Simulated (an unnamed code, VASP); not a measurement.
**LiF in VASP and in the unnamed code**

```
Li F
1.0
    -3.30851    3.30851    2.01831
     3.30851   -3.30851    2.01831
     3.30851    3.30851   -2.01831
Li F
4 4
Direct
  0.85363 0.64637 0.50000
  0.64637 0.14637 0.79274
  0.35363 0.85363 0.20726
  0.14637 0.35363 0.50000
  0.34974 0.15026 0.50000
  0.65026 0.84974 0.50000
  0.15026 0.65026 0.80052
  0.84974 0.34974 0.19948
```

Alike in both runs: functional PBE; k mesh 8 × 8 × 8; occupations gaussian, width 0.02 eV; no spin polarisation.

The unnamed code relaxed the structure, and its values are those at the end. VASP's run is a single point on that final structure, the one shown.

```csv
,VASP,unnamed code
version,VASP 6.6.1,unnamed code
potentials or method,"VASP PAW PBE potentials, release 64 (Li_sv, F)","scalar-relativistic, plane waves, PAW"
plane-wave cutoff (eV),520,420
valence electrons in the cell,40,40
```

The unnamed code gave:

| Item | Value |
| --- | --- |
| gap on the k mesh at the Fermi level (eV) | 6.91 |
| least direct gap on the mesh (eV) | 6.91 |

Task: What did VASP give for the same quantities?

Result: gap on the k mesh at the Fermi level (eV): 6.90; least direct gap on the mesh (eV): 6.90.

The functional is the same, so the differences come from potentials, cutoffs and numerics.

Noted on VASP's run: the cutoff is under 1.25 times that of the potentials, so the pressure is a little rough.

Time and hardware:

|  | VASP | unnamed code |
| --- | --- | --- |
| wall time | not given | 28 s |
| run on | 1 core | 1 thread |
| processor | Intel Xeon 6975P-C (Granite Rapids) | Arm Neoverse V1 |
| launch command | `mpirun -np 1 vasp_std > vasp.out` | `dft run input.yaml --threads 1 --pin off --max-ram 2560MiB --backend cpu --events-out ev --progress --plain --runs-dir out` |

Each time is that of a single run on a host shared with other jobs, which can slow it. The unnamed code's time covers its whole relaxation, of 4 steps. The unnamed code was a development build.
